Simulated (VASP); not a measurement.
A run of VASP 6.6.1:

The input INCAR:

```
ALGO = Normal
EDIFF = 1E-7
ENCUT = 520
GGA = PE
ISIF = 2
ISMEAR = 0
LASPH = True
LCHARG = False
LREAL = False
LWAVE = False
NBANDS = 28
NELM = 80
PREC = Accurate
SIGMA = 0.1
```

The input KPOINTS:

```
k-points
0
Gamma
  12 12 6
```

The input POSCAR:

```
Ba2F3
1.0
    4.4764453947      0.0000000000      0.0000000000
   -2.2382226974      3.8767154305      0.0000000000
    0.0000000000      0.0000000000      7.8181172201
Ba F
2 3
Direct
    0.3333333333      0.6666666667      0.1932725501
    0.6666666667      0.3333333333      0.8067274499
    0.0000000000      0.0000000000      0.0000000000
    0.3333333333      0.6666666667      0.8422913389
    0.6666666667      0.3333333333      0.1577086611
```

Potentials or basis: VASP PAW PBE potentials, release 64 (Ba_sv, F).

Command:

```console
$ cat potpaw_PBE.64/Ba_sv/POTCAR potpaw_PBE.64/F/POTCAR > POTCAR
$ mpirun -np 1 vasp_std > vasp.out
```

Hardware: 1 thread of AMD EPYC 7R43 64-Core Processor (Zen 3), on a shared host.

Task: How long does it take, and how much memory?

Result: It took 8.8 min on 1 thread of AMD EPYC 7R43 64-Core Processor (Zen 3), with other jobs on the host, peak memory 0.42 GiB. Counts: scf iterations 17, k points 100.
